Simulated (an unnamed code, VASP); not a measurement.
**CuI: VASP beside the unnamed code**

```
Cu I
1.0
     3.73317   -3.71109    0.00000
     3.73317    3.71109    0.00000
     0.00000    0.00000    4.30700
Cu I
2 2
Direct
  0.42044 0.57956 0.75000
  0.57956 0.42044 0.25000
  0.77004 0.22996 0.75000
  0.22996 0.77004 0.25000
```

Alike in both runs: task single point; functional PBEsol; k mesh 4 × 4 × 4; no spin polarisation.

|  | VASP | unnamed code |
| --- | --- | --- |
| version | VASP 6.6.1 | unnamed code |
| potentials or method | VASP PAW PBE potentials, release 64 (Cu, I), cutoff 520 eV | plane waves, PAW |
| occupations | gaussian, width 0.01 eV | fixed |
| valence electrons in the cell | 36 | 72 |

The unnamed code gave:

```
gap on the k mesh at the Fermi level (eV) : 0.93
```

Which values does VASP return?

gap on the k mesh at the Fermi level (eV): 0.94.

VASP's potentials were made for PBE, not for PBEsol. VASP's potentials hold 36 valence electrons a cell and the unnamed code's 72, so a difference there can come from the potentials and not from the codes.

Spin-orbit coupling is off throughout.
